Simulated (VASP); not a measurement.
Wanted: the native input for a VASP 6.6.1 run.

| Quantity | Value |
| --- | --- |
| Task | single point |
| Functional | PBE |
| Potentials or basis | VASP PAW PBE potentials, release 64 (Zr_sv) |
| Cutoff | 500 eV |
| k mesh | 15 × 15 × 8 |
| Occupations | gaussian, width 0.1 eV |
| Spin | no spin polarisation |
| Dipole correction | no |
| Further INCAR settings | ALGO = Normal; EDIFF = 1e-06; NBANDS = 19 |

The structure of Zr lies in POSCAR:

```
Zr
1.0
    3.2317372899      0.0000000000      0.0000000000
   -1.6158686449      2.7987665914      0.0000000000
    0.0000000000      0.0000000000      5.1719859836
Zr
2
Direct
    0.3333333333      0.6666666667      0.2500000000
    0.6666666667      0.3333333333      0.7500000000
```

The input as run:

INCAR

```
  ALGO = Normal
  EDIFF = 1E-6
  ENCUT = 500
  GGA = PE
  GGA_COMPAT = F
  ISIF = 2
  ISMEAR = 0
  LASPH = T
  LCHARG = T
  LELF = T
  LREAL = F
  LVHAR = T
  LWAVE = F
  NBANDS = 19
  NELM = 120
  PREC = Accurate
  SIGMA = 0.1
```

KPOINTS

```
k-points
0
Gamma
  15 15 8
```

Potentials or basis: VASP PAW PBE potentials, release 64 (Zr_sv).

Launch:

```bash
$ cat potpaw_PBE.64/Zr_sv/POTCAR > POTCAR
$ mpirun -np 1 vasp_std > vasp.out
```

Results of the run:

```
Pressure               : 0.0 GPa
Band gap on the k mesh : zero (bands 12 and 13 overlap by 1.18 eV)
```

It took 44 s on 1 thread of Intel(R) Xeon(R) Processor (Emerald Rapids) (shared host), peak memory 0.22 GiB.
